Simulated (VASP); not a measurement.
# FeB2F2: single point with PBE

FeB2F2:

```xyz
10
Lattice="5.3577 0.0000 0.0000 0.0000 5.3577 0.0000 0.0000 0.0000 2.9773" Properties=species:S:1:pos:R:3 pbc="T T T"
B     2.1109    4.7898    0.0000
B     0.5679    2.1109    0.0000
B     3.2467    0.5679    0.0000
B     4.7898    3.2467    0.0000
Fe    0.0000    0.0000    0.0000
Fe    2.6788    2.6788    0.0000
F     0.9805    3.6593    1.4887
F     1.6984    0.9805    1.4887
F     4.3772    1.6984    1.4887
F     3.6593    4.3772    1.4887
```

```
Program                : VASP 6.6.1
Task                   : single point
Functional             : PBE
Potentials or basis    : VASP PAW PBE potentials, release 64 (B, Fe, F)
Cutoff                 : 600 eV
k mesh                 : 5 × 5 × 9
Occupations            : methfessel-paxton, width 0.079 eV
Spin                   : no spin polarisation
Dipole correction      : no
Further INCAR settings : ALGO = Normal; EDIFF = 1e-06; NBANDS = 39
```

The pressure is 21.6 GPa, the largest force is 1.327 eV/Å and the band gap on the k mesh is zero (bands 28 and 29 overlap by 0.24 eV).

Forces in eV/Å, atoms in the order of the input:
```
B   -0.938 -0.938  0.000
B    0.938 -0.938  0.000
B    0.938  0.938  0.000
B   -0.938  0.938  0.000
Fe   0.000  0.000  0.000
Fe   0.000  0.000  0.000
F    0.466  0.466  0.000
F   -0.466  0.466  0.000
F   -0.466 -0.466  0.000
F    0.466 -0.466  0.000
```

Stress tensor (GPa, compression positive):
```
10.00  0.00  0.00
 0.00 10.00  0.00
 0.00  0.00 44.86
```

Levels at points of the mesh, in eV from the Fermi level:
| k point | band 26 | band 27 | band 28 | band 29 | band 30 | band 31 |
| --- | --- | --- | --- | --- | --- | --- |
| (0.00, 0.00, 0.00) | -0.34 | -0.34 | -0.22 | 0.01 | 0.11 | 0.11 |

Run time: 2.1 min on 1 thread of Intel(R) Xeon(R) Processor (Emerald Rapids), with other jobs on the host, peak memory 0.28 GiB.

Caveat: the stress differs along the axes, from 10 to 45 GPa; the run has no spin polarisation; forces of over 1 eV/Å act on the atoms, so gaps and moduli don't describe the material at rest. Spin polarisation is off, so any magnetic state and its effect on volume and gap are missing.
